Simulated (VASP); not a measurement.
Here is a VASP 6.6.1 calculation.

The input POSCAR:

```
Be
1.0
    2.2645998696      0.0000000000      0.0000000000
   -1.1322999348      1.9612010165      0.0000000000
    0.0000000000      0.0000000000      3.5612588023
Be
2
Direct
    0.3333333333      0.6666666667      0.2500000000
    0.6666666667      0.3333333333      0.7500000000
```

File INCAR.step1:

```
PREC = Accurate ; ENCUT = 580
EDIFF = 1E-5 ; ISMEAR = -1
SIGMA = 0.1 ; LREAL = F
LASPH = T ; NELM = 120
ALGO = Normal ; ISIF = 2
LWAVE = T ; GGA = PE
NBANDS = 9 ; GGA_COMPAT = F
```

File INCAR.step2:

```
PREC = Accurate ; ENCUT = 580
EDIFF = 1E-6 ; ISMEAR = -1
SIGMA = 0.1 ; LREAL = F
LASPH = T ; NELM = 120
ALGO = Normal ; ISIF = 2
LWAVE = F ; LCHARG = T
METAGGA = R2SCAN ; LHFCALC = T
AEXX = 0.5 ; LMIXTAU = T
PRECFOCK = Normal ; LELF = T
LVHAR = T ; ISTART = 1
NBANDS = 9 ; GGA_COMPAT = F
```

Contents of KPOINTS:

```
Automatic mesh
0
Gamma
  8 8 5
```

Potentials or basis: VASP PAW PBE potentials, release 64 (Be).

Command:

```bash
$ cat potpaw_PBE.64/Be/POTCAR > POTCAR
$ cp INCAR.step1 INCAR
$ mpirun -np 1 vasp_std > vasp.out
$ cp INCAR.step2 INCAR
$ mpirun -np 1 vasp_std > vasp.out
```

Problem. What does it give for the pressure?

Solution. -1.2 GPa.

Problem. Predict the band gap on the k mesh.

Solution. Zero (bands 2 and 3 overlap by 1.29 eV).

Stress tensor (GPa, compression positive):
```
-4.27  0.00  0.00
 0.00 -4.27  0.00
 0.00  0.00  4.87
```

Caveat: the k points lie up to 0.40 Å⁻¹ apart, too coarse for converged energies and pressures of a metal; the PAW data sets were made with another functional, which shifts forces and pressure a little.

The r2SCAN50 single point behind this (2 atoms in its input) needed 6.9 min on one MPI rank of Intel Xeon 8481C. The host was shared with other jobs.
